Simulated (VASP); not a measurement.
# Zr3W4Se (P4/mmm) in VASP: further runs

Runs on Zr3W4Se. Level: PBE. Tasks: single point, relaxation of cell and atoms.

Program: VASP 6.6.1. These are calculated values, not measurements. Logs are shortened: lines on timing, memory, paths and dates and some standing lists are left out, and cuts for length are marked.

## Step 1: The cell of the first run

Symmetry: P4/mmm, No. 123, tetragonal system. The conventional cell has a = 3.247 Å, b = 3.247 Å, c = 14.088 Å, α = 90.00°, β = 90.00°, γ = 90.00°. Zr (site symmetry 4/mmm) has 10 W at 2.93 to 3.24 Å and 4 Zr at 3.25 Å within 3.9 Å. Within 3.9 Å of Zr (site symmetry 4mm) lie 5 W at 2.98 to 3.32 Å and 4 Se at 2.99 Å and 5 Zr at 3.25 to 3.82 Å. Within 3.6 Å of W (site symmetry 4mm) lie 8 W at 2.71 to 3.25 Å and 5 Zr at 2.98 to 3.24 Å. Within 3.7 Å of W (site symmetry 4mm) lie 9 W at 2.71 to 3.62 Å and 5 Zr at 2.93 to 3.32 Å. Within 3.9 Å of Se (site symmetry 4/mmm) lie 8 Zr at 2.99 Å and 4 Se at 3.25 Å and 2 W at 3.80 Å.

## Step 2: Single point, PBE

Contents of INCAR:

```
ALGO = Normal ; EDIFF = 1E-6
ENCUT = 520 ; GGA = PE
ISIF = 2 ; ISMEAR = 0
LASPH = T ; LCHARG = F
LREAL = F ; LWAVE = F
NBANDS = 59 ; NELM = 100
PREC = Accurate ; SIGMA = 0.2
```

Contents of KPOINTS:

```
k-points
0
Gamma
  6 6 2
```

Contents of POSCAR:

```
Zr3W4Se
1.0
    3.2473024364      0.0000000000      0.0000000000
    0.0000000000      3.2473024364      0.0000000000
    0.0000000000      0.0000000000     14.0884871005
Zr W Se
3 4 1
Direct
    0.0000000000      1.0000000000      0.5000000000
    0.5000000000      0.5000000000      0.8645298669
    0.5000000000      0.5000000000      0.1354701331
    1.0000000000      0.0000000000      0.2697394301
    0.5000000000      0.5000000000      0.3713693428
    0.5000000000      0.5000000000      0.6286306572
    0.0000000000      0.0000000000      0.7302605699
    0.0000000000      0.0000000000      0.0000000000
```

Potentials or basis: VASP PAW PBE potentials, release 64 (Zr_sv, W_sv, Se).

Started as:

```sh
$ cat potpaw_PBE.64/Zr_sv/POTCAR potpaw_PBE.64/W_sv/POTCAR potpaw_PBE.64/Se/POTCAR > POTCAR
$ mpirun -np 1 vasp_std > vasp.out
```

OUTCAR:

```text
EDIFF = 1E-6
   ENCUT = 520
   GGA = PE
   ISIF = 2
   ISMEAR = 0
   LASPH = T
   LREAL = F
   NELM = 100
   PREC = Accurate

 ion  position               nearest neighbor table
   1  0.000  0.000  0.500-   5 2.93   6 2.93   5 2.93   6 2.93   5 2.93   6 2.93   5 2.93   6 2.93
                             4 3.24   7 3.24
   2  0.500  0.500  0.865-   7 2.98   7 2.98   7 2.98   7 2.98   8 2.99   8 2.99   8 2.99   8 2.99
                             6 3.32   3 3.82
   3  0.500  0.500  0.135-   4 2.98   4 2.98   4 2.98   4 2.98   8 2.99   8 2.99   8 2.99   8 2.99
                             5 3.32   2 3.82
   4  0.000  0.000  0.270-   5 2.71   5 2.71   5 2.71   5 2.71   3 2.98   3 2.98   3 2.98   3 2.98
                             1 3.24
   5  0.500  0.500  0.371-   4 2.71   4 2.71   4 2.71   4 2.71   1 2.93   1 2.93   1 2.93   1 2.93
                             3 3.32
   6  0.500  0.500  0.629-   7 2.71   7 2.71   7 2.71   7 2.71   1 2.93   1 2.93   1 2.93   1 2.93
                             2 3.32
   7  0.000  0.000  0.730-   6 2.71   6 2.71   6 2.71   6 2.71   2 2.98   2 2.98   2 2.98   2 2.98
                             1 3.24
   8  0.000  0.000  0.000-   2 2.99   3 2.99   2 2.99   3 2.99   2 2.99   3 2.99   2 2.99   3 2.99

  LATTYP: Found a simple tetragonal cell.
 ALAT       =     3.2473024364
 C/A-ratio  =     4.3385201645

  Lattice vectors:

 A1 = (   3.2473024364,   0.0000000000,   0.0000000000)
 A2 = (   0.0000000000,   3.2473024364,   0.0000000000)
 A3 = (   0.0000000000,   0.0000000000,  14.0884871005)

Analysis of symmetry for initial positions (statically):
=====================================================================
 Subroutine PRICEL returns:
 Original cell was already a primitive cell.

 Routine SETGRP: Setting up the symmetry group for a
 simple tetragonal supercell.

 Subroutine GETGRP returns: Found 16 space group operations
 (whereof 16 operations were pure point group operations)
 out of a pool of 16 trial point group operations.

The static configuration has the point symmetry D_4h.

Analysis of symmetry for dynamics (positions and initial velocities):
=====================================================================
 Subroutine PRICEL returns:
 Original cell was already a primitive cell.

 Routine SETGRP: Setting up the symmetry group for a
 simple tetragonal supercell.

 Subroutine GETGRP returns: Found 16 space group operations
 (whereof 16 operations were pure point group operations)
 out of a pool of 16 trial point group operations.

The dynamic configuration has the point symmetry D_4h.

 Subroutine INISYM returns: Found 16 space group operations
 (whereof 16 operations are pure point group operations),
 and found     1 'primitive' translations

----------------------------------------------------------------------------------------

                                     Primitive cell

  volume of cell :     148.5627

  direct lattice vectors                    reciprocal lattice vectors
     3.247302436  0.000000000  0.000000000     0.307947910  0.000000000  0.000000000
     0.000000000  3.247302436  0.000000000     0.000000000  0.307947910  0.000000000
     0.000000000  0.000000000 14.088487101     0.000000000  0.000000000  0.070979942

  length of vectors
     3.247302436  3.247302436 14.088487101     0.307947910  0.307947910  0.070979942

  position of ions in fractional coordinates (direct lattice)
     0.000000000  0.000000000  0.500000000
     0.500000000  0.500000000  0.864529867
     0.500000000  0.500000000  0.135470133
     0.000000000  0.000000000  0.269739430
     0.500000000  0.500000000  0.371369343
     0.500000000  0.500000000  0.628630657
     0.000000000  0.000000000  0.730260570
     0.000000000  0.000000000  0.000000000

  ion indices of the primitive-cell ions
   primitive index   ion index
                 1           1
                 2           2
                 3           3
                 4           4
                 5           5
                 6           6
                 7           7
                 8           8

----------------------------------------------------------------------------------------

 KPOINTS: k-points

Automatic generation of k-mesh.
 Grid dimensions read from file:
 generate k-points for:    6    6    2

 Generating k-lattice:

  Cartesian coordinates                     Fractional coordinates (reciprocal lattice)
     0.051324652  0.000000000  0.000000000     0.166666667  0.000000000  0.000000000
     0.000000000  0.051324652  0.000000000     0.000000000  0.166666667  0.000000000
     0.000000000  0.000000000  0.035489971     0.000000000  0.000000000  0.500000000

  Length of vectors
     0.051324652  0.051324652  0.035489971

  Shift w.r.t. Gamma in fractional coordinates (k-lattice)
     0.000000000  0.000000000  0.000000000

 Subroutine IBZKPT returns following result:
 ===========================================

 Found     20 irreducible k-points:

 Following reciprocal coordinates:
            Coordinates               Weight
  0.000000  0.000000  0.000000      1.000000
  0.166667  0.000000  0.000000      4.000000
  0.333333  0.000000  0.000000      4.000000
  0.500000  0.000000  0.000000      2.000000
  0.166667  0.166667  0.000000      4.000000
  0.333333  0.166667  0.000000      8.000000
[... 12 lines left out ...]
  0.500000  0.333333  0.500000      4.000000
  0.500000  0.500000  0.500000      1.000000
   k-points           NKPTS =     20   k-points in BZ     NKDIM =     20   number of bands    NBANDS=     59
   number of dos      NEDOS =    301   number of ions     NIONS =      8
   total plane-waves  NPLWV =  62208
   dimension x,y,z NGX =    24 NGY =   24 NGZ =  108
   dimension x,y,z NGXF=    48 NGYF=   48 NGZF=  216
   ions per type =               3   4   1
   NGX,Y,Z   is equivalent  to a cutoff of  12.29, 12.29, 12.74 a.u.
   NGXF,Y,Z  is equivalent  to a cutoff of  24.57, 24.57, 25.49 a.u.
 SYSTEM =  unknown system
   PREC   = accura    normal or accurate (medium, high low for compatibility)
   ISTART =      0    job   : 0-new  1-cont  2-samecut
   ICHARG =      2    charge: 1-file 2-atom 10-const
   ISPIN  =      1    spin polarized calculation?
   LNONCOLLINEAR =      F non collinear calculations
   LSORBIT =      F    spin-orbit coupling
   LASPH  =      T    aspherical Exc in radial PAW
   ENCUT  =  520.0 eV  38.22 Ry    6.18 a.u.   6.04  6.04 26.20*2*pi/ulx,y,z
   NELM   =    100;   NELMIN=  2; NELMDL= -5     # of ELM steps
   EDIFF  = 0.1E-05   stopping-criterion for ELM
   LREAL  =      F    real-space projection
   EDIFFG = 0.1E-04   stopping-criterion for IOM
   NSW    =      0    number of steps for IOM
   IBRION =     -1    ionic relax: 0-MD 1-quasi-New 2-CG
   NFREE  =      0    steps in history (QN), initial steepest desc. (CG)
   ISIF   =      2    stress and relaxation
   ISYM   =      2    0-nonsym 1-usesym 2-fastsym
   POTIM  = 0.5000    time-step for ionic-motion
   TEBEG  =    0.0;   TEEND  =   0.0 temperature during run
   PSTRESS=    0.0 pullay stress
   NELECT =      98.0000    total number of electrons
   NUPDOWN=      -1.0000    fix difference up-down
   EMIN   =  10.00;   EMAX   =-10.00  energy-range for DOS
   EFERMI =   0.00;   METHOD = LEGACY
   ISMEAR =     0;   SIGMA  =   0.20  broadening in eV -4-tet -1-fermi 0-gaus
   EFERMI_NEDOS =   21; number of points for ismear=-14 and -15
   IALGO  =     38    algorithm
   IMIX   =      4    mixing-type and parameters
     AMIX     =   0.40;   BMIX     =  1.00
     AMIX_MAG =   1.60;   BMIX_MAG =  1.00
  volume/ion in A,a.u.               =      18.57       125.32
  Fermi-wavevector in a.u.,A,eV,Ry     =   1.425105  2.693058 27.632408  2.030925
  Thomas-Fermi vector in A             =   2.545525
   LORBIT       =      0    0 simple, 1 ext, 2 COOP (PROOUT), +10 PAW based schemes
   GGA     = PE    functional components
   LHFCALC =     F    Hartree Fock is set to
   AEXX    =    0.0000 exact exchange contribution
   IVDW    =     0    specifies the selected vdW correction
   LEPSILON=     F    determine dielectric tensor
   LRPA    =     F    only Hartree local field effects (RPA)
 non-spin polarized calculation
 Gauss-broadening in eV      SIGMA  =   0.20
  energy-cutoff  :      520.00
  volume of cell :      148.56
 maximum number of plane-waves:      4040
   NGX = 13   NGY = 13   NGZ = 53

 number of electron      98.0000000 magnetization

 Free energy of the ion-electron system (eV)
  ---------------------------------------------------
  ext. energy  EPLUGINS =         0.00000000
  ---------------------------------------------------
  free energy    TOTEN  =       -82.25453157 eV

  energy without entropy =      -82.13033871  energy(sigma->0) =      -82.19243514

 E-fermi :   9.8396     XC(G=0): -12.2645

 val. band max:        9.8247563302   @ k =   0.3333   0.0000   0.0000
 cond. band min:       9.8623391086   @ k =   0.5000   0.3333   0.0000
 fundamental gap:      0.0375827784
 Fermi energy:         9.8396018570

 k-point     1 :       0.0000    0.0000    0.0000
  band No.  band energies     occupation
      1     -63.7702      2.00000
      2     -63.7702      2.00000
      3     -63.5331      2.00000
      4     -63.5326      2.00000
      5     -39.1450      2.00000
      6     -39.1419      2.00000
[... 51 lines left out ...]
     58      12.3461      0.00000
     59      12.4279      0.00000

 k-point     2 :       0.1667    0.0000    0.0000
  band No.  band energies     occupation
      1     -63.7638      2.00000
      2     -63.7637      2.00000
      3     -63.5367      2.00000
      4     -63.5361      2.00000
      5     -39.1347      2.00000
      6     -39.1316      2.00000
[... 1105 lines left out ...]
     58      13.0894      0.00000
     59      13.2090      0.00000

 k-point    20 :       0.5000    0.5000    0.5000
  band No.  band energies     occupation
      1     -63.7367      2.00000
      2     -63.7367      2.00000
      3     -63.5425      2.00000
      4     -63.5419      2.00000
      5     -39.0626      2.00000
      6     -39.0600      2.00000
[... 51 lines left out ...]
     58      12.9283      0.00000
     59      13.2194      0.00000

------------------------ aborting loop because EDIFF is reached ----------------------------------------

  FORCE on cell =-STRESS in cart. coord.  units (eV):
  Direction    XX          YY          ZZ          XY          YZ          ZX
  --------------------------------------------------------------------------------------
  -------------------------------------------------------------------------------------
  Total        0.3408477      0.3408477      0.2297776      0.0000000      0.0000000      0.0000000
  in kB        3.6758785      3.6758785      2.4780405      0.0000000      0.0000000      0.0000000
  external PRESSURE =       3.2765991 kB  Pullay stress =       0.0000000 kB

 VOLUME and BASIS-vectors are now :
 -----------------------------------------------------------------------------
  energy-cutoff  :      520.00
  volume of cell :      148.56
      direct lattice vectors                 reciprocal lattice vectors
     3.247302436  0.000000000  0.000000000     0.307947910  0.000000000  0.000000000
     0.000000000  3.247302436  0.000000000     0.000000000  0.307947910  0.000000000
     0.000000000  0.000000000 14.088487101     0.000000000  0.000000000  0.070979942

 POSITION                                       TOTAL-FORCE (eV/Angst)
 -----------------------------------------------------------------------------------
      0.00000      0.00000      7.04424         0.000000      0.000000     -0.000000
      1.62365      1.62365     12.17992         0.000000     -0.000000      0.107956
      1.62365      1.62365      1.90857        -0.000000      0.000000     -0.107956
      0.00000      0.00000      3.80022         0.000000      0.000000     -0.031835
      1.62365      1.62365      5.23203         0.000000     -0.000000      0.030568
      1.62365      1.62365      8.85645         0.000000      0.000000     -0.030568
      0.00000      0.00000     10.28827         0.000000      0.000000      0.031835
      0.00000      0.00000      0.00000         0.000000      0.000000     -0.000000
 -----------------------------------------------------------------------------------
    total drift:                                0.000000     -0.000000      0.000000

  FREE ENERGIE OF THE ION-ELECTRON SYSTEM (eV)
  ---------------------------------------------------
  free  energy   TOTEN  =       -82.2545315704 eV

  energy  without entropy=      -82.1303387078  energy(sigma->0) =      -82.19243514
```

It took 1.8 min on 1 thread of Intel Xeon 6975P-C (Granite Rapids), shared host; peak memory 0.33 GiB.

Results:

| Quantity | Value |
| --- | --- |
| Free energy | -82.2545 eV |
| Pressure | 0.3 GPa |
| Largest force | 0.108 eV/Å |
| Band gap on the k mesh | zero (bands 49 and 50 overlap by 1.20 eV) |

Forces on the atoms (eV/Å):
```
Zr   0.000  0.000  0.000
Zr   0.000  0.000  0.108
Zr   0.000  0.000 -0.108
W    0.000  0.000 -0.032
W    0.000  0.000  0.031
W    0.000  0.000 -0.031
W    0.000  0.000  0.032
Se   0.000  0.000  0.000
```

Levels at points of the mesh, in eV from the Fermi level:
```csv
k point,band 46,band 47,band 48,band 49,band 50,band 51,band 52,band 53
"(0.00, 0.00, 0.00)",-0.26,-0.23,-0.23,-0.20,-0.07,0.44,0.44,1.09
"(0.50, 0.00, 0.00)",-1.03,-0.77,0.21,0.45,0.67,0.68,0.97,1.05
"(0.50, 0.50, 0.00)",-1.16,-0.52,-0.52,0.24,1.09,1.09,1.13,2.16
"(0.00, 0.00, 0.50)",-0.27,-0.23,-0.23,-0.20,-0.07,0.59,0.59,0.94
"(0.50, 0.00, 0.50)",-0.93,-0.88,0.33,0.64,0.73,0.82,0.98,1.13
"(0.50, 0.50, 0.50)",-1.44,-0.07,-0.07,0.16,0.66,0.66,1.06,2.41
```

Caveat: spin-orbit coupling is left out, which moves the levels of the heavy elements.

(Continued in part 2 of 3.)

The gap in the log of VASP goes by the Fermi energy; the results here count the filled bands.